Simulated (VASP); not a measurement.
# RuF2 in VASP: notebook

Aim: see how the results for RuF2 move with the level of theory and the settings. Levels: PBE, r2SCAN. Tasks: single point.

Program: VASP 6.6.1. These are calculated values, not measurements. Logs are shortened: lines on timing, memory, paths and dates and some standing lists are left out, and cuts for length are marked.

## Step 1: The cell of the first run

The cell holds a slab with vacuum, 3 atoms: a = 2.670 Å, b = 2.670 Å, c = 28.762 Å, α = 90.00°, β = 90.00°, γ = 120.00°.

## Step 2: Single point, PBE

File INCAR:

```
ALGO = Normal
DIPOL = 0.5 0.5 0.313
EDIFF = 1E-7
ENCUT = 520
GGA = PE
IDIPOL = 3
ISIF = 2
ISMEAR = -1
LASPH = T
LCHARG = F
LDIPOL = T
LREAL = F
LWAVE = F
NBANDS = 21
NELM = 100
PREC = Accurate
SIGMA = 0.02
```

File KPOINTS:

```
k-points
0
Gamma
  12 12 1
```

File POSCAR:

```
RuF2
1.0
    2.6700257985      0.0000000000      0.0000000000
   -1.3350128993      2.3123101703      0.0000000000
    0.0000000000      0.0000000000     28.7617012816
Ru F
1 2
Direct
    0.3333333333      0.6666666667      0.3129161211
    0.6666666667      0.3333333333      0.3703153931
    0.6666666667      0.3333333333      0.2555168491
```

Potentials or basis: VASP PAW PBE potentials, release 64 (Ru_pv, F).

Command:

```bash
$ cat potpaw_PBE.64/Ru_pv/POTCAR potpaw_PBE.64/F/POTCAR > POTCAR
$ mpirun -np 1 vasp_std > vasp.out
```

OUTCAR:

```text
EDIFF = 1E-7
   ENCUT = 520
   GGA = PE
   ISIF = 2
   ISMEAR = -1
   LASPH = T
   LREAL = F
   NELM = 100
   PREC = Accurate

 ion  position               nearest neighbor table
   1  0.333  0.667  0.313-   2 2.26   3 2.26   2 2.26   3 2.26   2 2.26   3 2.26
   2  0.667  0.333  0.370-   1 2.26   1 2.26   1 2.26
   3  0.667  0.333  0.256-   1 2.26   1 2.26   1 2.26

  LATTYP: Found a hexagonal cell.
 ALAT       =     2.6700257985
 C/A-ratio  =    10.7720686810

  Lattice vectors:

 A1 = (   2.6700257985,   0.0000000000,   0.0000000000)
 A2 = (  -1.3350128993,   2.3123101703,   0.0000000000)
 A3 = (   0.0000000000,   0.0000000000,  28.7617012816)

Analysis of symmetry for initial positions (statically):
=====================================================================
 Subroutine PRICEL returns:
 Original cell was already a primitive cell.

 Routine SETGRP: Setting up the symmetry group for a
 hexagonal supercell.

 Subroutine GETGRP returns: Found 12 space group operations
 (whereof  6 operations were pure point group operations)
 out of a pool of 24 trial point group operations.

The static configuration has the point symmetry C_3v.
 The point group associated with its full space group is D_3h.

Analysis of symmetry for dynamics (positions and initial velocities):
=====================================================================
 Subroutine PRICEL returns:
 Original cell was already a primitive cell.

 Routine SETGRP: Setting up the symmetry group for a
 hexagonal supercell.

 Subroutine GETGRP returns: Found 12 space group operations
 (whereof  6 operations were pure point group operations)
 out of a pool of 24 trial point group operations.

The dynamic configuration has the point symmetry C_3v.
 The point group associated with its full space group is D_3h.

 Subroutine INISYM returns: Found 12 space group operations
 (whereof  6 operations are pure point group operations),
 and found     1 'primitive' translations

----------------------------------------------------------------------------------------

                                     Primitive cell

  volume of cell :     177.5727

  direct lattice vectors                    reciprocal lattice vectors
     2.670025799  0.000000000  0.000000000     0.374528216  0.216233967  0.000000000
    -1.335012899  2.312310170  0.000000000     0.000000000  0.432467933  0.000000000
     0.000000000  0.000000000 28.761701282     0.000000000  0.000000000  0.034768458

  length of vectors
     2.670025799  2.670025799 28.761701282     0.432467933  0.432467933  0.034768458

  position of ions in fractional coordinates (direct lattice)
     0.333333333  0.666666667  0.312916121
     0.666666667  0.333333333  0.370315393
     0.666666667  0.333333333  0.255516849

  ion indices of the primitive-cell ions
   primitive index   ion index
                 1           1
                 2           2
                 3           3

----------------------------------------------------------------------------------------

 KPOINTS: k-points

Automatic generation of k-mesh.
 Grid dimensions read from file:
 generate k-points for:   12   12    1

 Generating k-lattice:

  Cartesian coordinates                     Fractional coordinates (reciprocal lattice)
     0.031210685  0.018019497  0.000000000     0.083333333 -0.000000000  0.000000000
     0.000000000  0.036038994  0.000000000     0.000000000  0.083333333  0.000000000
     0.000000000  0.000000000  0.034768458     0.000000000  0.000000000  1.000000000

  Length of vectors
     0.036038994  0.036038994  0.034768458

  Shift w.r.t. Gamma in fractional coordinates (k-lattice)
     0.000000000  0.000000000  0.000000000

 Subroutine IBZKPT returns following result:
 ===========================================

 Found     19 irreducible k-points:

 Following reciprocal coordinates:
            Coordinates               Weight
  0.000000  0.000000  0.000000      1.000000
  0.083333 -0.000000  0.000000      6.000000
  0.166667 -0.000000  0.000000      6.000000
  0.250000 -0.000000  0.000000      6.000000
  0.333333 -0.000000  0.000000      6.000000
  0.416667 -0.000000  0.000000      6.000000
[... 11 lines left out ...]
  0.333333  0.250000  0.000000     12.000000
  0.333333  0.333333  0.000000      2.000000
   k-points           NKPTS =     19   k-points in BZ     NKDIM =     19   number of bands    NBANDS=     21
   number of dos      NEDOS =    301   number of ions     NIONS =      3
   total plane-waves  NPLWV =  86400
   dimension x,y,z NGX =    20 NGY =   20 NGZ =  216
   dimension x,y,z NGXF=    40 NGYF=   40 NGZF=  432
   ions per type =               1   2
   NGX,Y,Z   is equivalent  to a cutoff of  12.45, 12.45, 12.49 a.u.
   NGXF,Y,Z  is equivalent  to a cutoff of  24.91, 24.91, 24.97 a.u.
 SYSTEM =  unknown system
   PREC   = accura    normal or accurate (medium, high low for compatibility)
   ISTART =      0    job   : 0-new  1-cont  2-samecut
   ICHARG =      2    charge: 1-file 2-atom 10-const
   ISPIN  =      1    spin polarized calculation?
   LNONCOLLINEAR =      F non collinear calculations
   LSORBIT =      F    spin-orbit coupling
   LASPH  =      T    aspherical Exc in radial PAW
   ENCUT  =  520.0 eV  38.22 Ry    6.18 a.u.   4.96  4.96 53.48*2*pi/ulx,y,z
   NELM   =    100;   NELMIN=  2; NELMDL= -5     # of ELM steps
   EDIFF  = 0.1E-06   stopping-criterion for ELM
   LREAL  =      F    real-space projection
   EDIFFG = 0.1E-05   stopping-criterion for IOM
   NSW    =      0    number of steps for IOM
   IBRION =     -1    ionic relax: 0-MD 1-quasi-New 2-CG
   NFREE  =      0    steps in history (QN), initial steepest desc. (CG)
   ISIF   =      2    stress and relaxation
   ISYM   =      2    0-nonsym 1-usesym 2-fastsym
   POTIM  = 0.5000    time-step for ionic-motion
   TEBEG  =    0.0;   TEEND  =   0.0 temperature during run
   PSTRESS=    0.0 pullay stress
   NELECT =      28.0000    total number of electrons
   NUPDOWN=      -1.0000    fix difference up-down
   EMIN   =  10.00;   EMAX   =-10.00  energy-range for DOS
   EFERMI =   0.00;   METHOD = LEGACY
   ISMEAR =    -1;   SIGMA  =   0.02  broadening in eV -4-tet -1-fermi 0-gaus
   EFERMI_NEDOS =   21; number of points for ismear=-14 and -15
   IALGO  =     38    algorithm
   IMIX   =      4    mixing-type and parameters
     AMIX     =   0.40;   BMIX     =  1.00
     AMIX_MAG =   1.60;   BMIX_MAG =  1.00
  volume/ion in A,a.u.               =      59.19       399.44
  Fermi-wavevector in a.u.,A,eV,Ry     =   0.884441  1.671351 10.642962  0.782236
  Thomas-Fermi vector in A             =   2.005341
   LORBIT       =      0    0 simple, 1 ext, 2 COOP (PROOUT), +10 PAW based schemes
   GGA     = PE    functional components
   LHFCALC =     F    Hartree Fock is set to
   AEXX    =    0.0000 exact exchange contribution
   IVDW    =     0    specifies the selected vdW correction
   LEPSILON=     F    determine dielectric tensor
   LRPA    =     F    only Hartree local field effects (RPA)
 non-spin polarized calculation
  energy-cutoff  :      520.00
  volume of cell :      177.57
 maximum number of plane-waves:      4851
 NGX is ok and might be reduce to    20
   NGX =  9   NGY =  9   NGZ =107

 dipolmoment           0.000000      0.000000      0.000002 electrons x Angstroem

 number of electron      27.9999992 magnetization

 dipolmoment           0.000000      0.000000     -0.000003 electrons x Angstroem

 Free energy of the ion-electron system (eV)
  ---------------------------------------------------
  ext. energy  EPLUGINS =         0.00000000
  ---------------------------------------------------
  free energy    TOTEN  =       -14.36402723 eV

  energy without entropy =      -14.36141845  energy(sigma->0) =      -14.36272284

 E-fermi :  -5.5998     XC(G=0):  -2.5450

 val. band max:       -5.6206428610   @ k =   0.0833   0.0833   0.0000
 cond. band min:      -5.5061096296   @ k =   0.0833  -0.0000   0.0000
 fundamental gap:      0.1145332314
 Fermi energy:        -5.5998193817

 k-point     1 :       0.0000    0.0000    0.0000
  band No.  band energies     occupation
      1     -49.3188      2.00000
      2     -48.7617      2.00000
      3     -48.7617      2.00000
      4     -28.8642      2.00000
      5     -28.6189      2.00000
      6     -12.7569      2.00000
[... 13 lines left out ...]
     20       2.5689      0.00000
     21       2.7368      0.00000

 k-point     2 :       0.0833   -0.0000    0.0000
  band No.  band energies     occupation
      1     -49.3097      2.00000
      2     -48.8199      2.00000
      3     -48.7751      2.00000
      4     -28.8169      2.00000
      5     -28.5919      2.00000
      6     -12.5666      2.00000
[... 13 lines left out ...]
     20       2.7610      0.00000
     21       2.9570      0.00000

 k-point     3 :       0.1667   -0.0000    0.0000
  band No.  band energies     occupation
      1     -49.2849      2.00000
      2     -48.9774      2.00000
      3     -48.8116      2.00000
      4     -28.6869      2.00000
      5     -28.5169      2.00000
      6     -12.1104      2.00000
[... 13 lines left out ...]
     20       3.3380      0.00000
     21       3.5912      0.00000
[... 337 lines left out ...]
 k-point    18 :       0.3333    0.2500    0.0000
  band No.  band energies     occupation
      1     -49.4494      2.00000
      2     -49.2105      2.00000
      3     -49.1699      2.00000
      4     -28.1435      2.00000
      5     -28.0671      2.00000
      6     -11.7040      2.00000
[... 13 lines left out ...]
     20       8.5605      0.00000
     21       8.7941      0.00000

 k-point    19 :       0.3333    0.3333    0.0000
  band No.  band energies     occupation
      1     -49.3557      2.00000
      2     -49.3399      2.00000
      3     -49.1653      2.00000
      4     -28.1270      2.00000
      5     -28.0421      2.00000
      6     -11.7310      2.00000
[... 13 lines left out ...]
     20       7.2839      0.00000
     21       9.9238      0.00000

------------------------ aborting loop because EDIFF is reached ----------------------------------------

 vacuum level on the upper side and lower side of the slab       (xc-potential included)        -0.102        -0.102

  FORCE on cell =-STRESS in cart. coord.  units (eV):
  Direction    XX          YY          ZZ          XY          YZ          ZX
  --------------------------------------------------------------------------------------
  -------------------------------------------------------------------------------------
  Total       -0.0008097     -0.0008097      0.0100595      0.0000000      0.0000000      0.0000000
  in kB       -0.0073061     -0.0073061      0.0907638      0.0000000      0.0000000      0.0000000
  external PRESSURE =       0.0253839 kB  Pullay stress =       0.0000000 kB

 VOLUME and BASIS-vectors are now :
 -----------------------------------------------------------------------------
  energy-cutoff  :      520.00
  volume of cell :      177.57
      direct lattice vectors                 reciprocal lattice vectors
     2.670025799  0.000000000  0.000000000     0.374528216  0.216233967  0.000000000
    -1.335012899  2.312310170  0.000000000     0.000000000  0.432467933  0.000000000
     0.000000000  0.000000000 28.761701282     0.000000000  0.000000000  0.034768458

 POSITION                                       TOTAL-FORCE (eV/Angst)
 -----------------------------------------------------------------------------------
     -0.00000      1.54154      9.00000        -0.000000      0.000000      0.000000
      1.33501      0.77077     10.65090         0.000000     -0.000000      0.032735
      1.33501      0.77077      7.34910        -0.000000     -0.000000     -0.032735
 -----------------------------------------------------------------------------------
    total drift:                                0.000003     -0.000002     -0.000506

  FREE ENERGIE OF THE ION-ELECTRON SYSTEM (eV)
  ---------------------------------------------------
  free  energy   TOTEN  =       -14.3640272269 eV

  energy  without entropy=      -14.3614184547  energy(sigma->0) =      -14.36272284

 vacuum level on the upper side and lower side of the slab         2.378         2.378
```

Wall time 3.2 min (1 thread of Oxide Virtual Turin-like, shared host); peak memory 0.26 GiB.

Results:

* Free energy: -14.3640 eV
* Largest force: 0.033 eV/Å
* Band gap on the k mesh: zero (bands 14 and 15 overlap by 0.60 eV)

Forces in eV/Å, atoms in the order of the input:
```
Ru   0.000  0.000  0.000
F    0.000  0.000  0.033
F    0.000  0.000 -0.033
```

Levels at points of the mesh, in eV from the Fermi level:
```tsv
k point	band 10	band 11	band 12	band 13	band 14	band 15	band 16	band 17	band 18	band 19
(0.00, 0.00, 0.00)	-3.59	-3.14	-3.14	-1.50	-1.50	0.20	0.20	2.60	7.25	7.81
(0.50, 0.00, 0.00)	-4.23	-3.30	-3.28	-0.22	0.42	0.67	1.34	6.15	10.18	11.50
```

(Continued in part 2 of 2.)

The gap in the log of VASP goes by the Fermi energy; the results here count the filled bands.